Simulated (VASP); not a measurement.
Here is a VASP 6.6.1 calculation.

INCAR

```
PREC = Accurate
ENCUT = 500
EDIFF = 1E-6
ISMEAR = 0
SIGMA = 0.1
LREAL = False
LASPH = True
NELM = 120
ALGO = Normal
ISIF = 2
LWAVE = False
LCHARG = True
GGA = PE
LELF = True
LVHAR = True
NBANDS = 14
GGA_COMPAT = False
```

Contents of KPOINTS:

```
Automatic mesh
0
Gamma
  18 18 18
```

File POSCAR:

```
HgH
1.0
    3.0739198451      0.0000000000      0.0000000000
    0.0000000000      3.0739198451      0.0000000000
    0.0000000000      0.0000000000      3.0739198451
Hg H
1 1
Direct
    0.0000000000      0.0000000000      0.0000000000
    0.5000000000      0.5000000000      0.5000000000
```

Potentials or basis: VASP PAW PBE potentials, release 64 (Hg, H).

Command:

```console
$ cat potpaw_PBE.64/Hg/POTCAR potpaw_PBE.64/H/POTCAR > POTCAR
$ mpirun -np 1 vasp_std > vasp.out
```

Estimate the pressure.

0.2 GPa.

Predict the band gap on the k mesh.

zero (an odd number of electrons rules out a gap without spin polarisation).

Caveat: spin-orbit coupling is left out, which moves the levels of the heavy elements; an odd number of electrons without spin polarisation forces a metal; a magnetic or distorted state may lie lower.

The PBE single point behind this (2 atoms in its input) took 36 s of wall time on one MPI rank of Intel Xeon 8481C. The host was shared, so the time is rough.
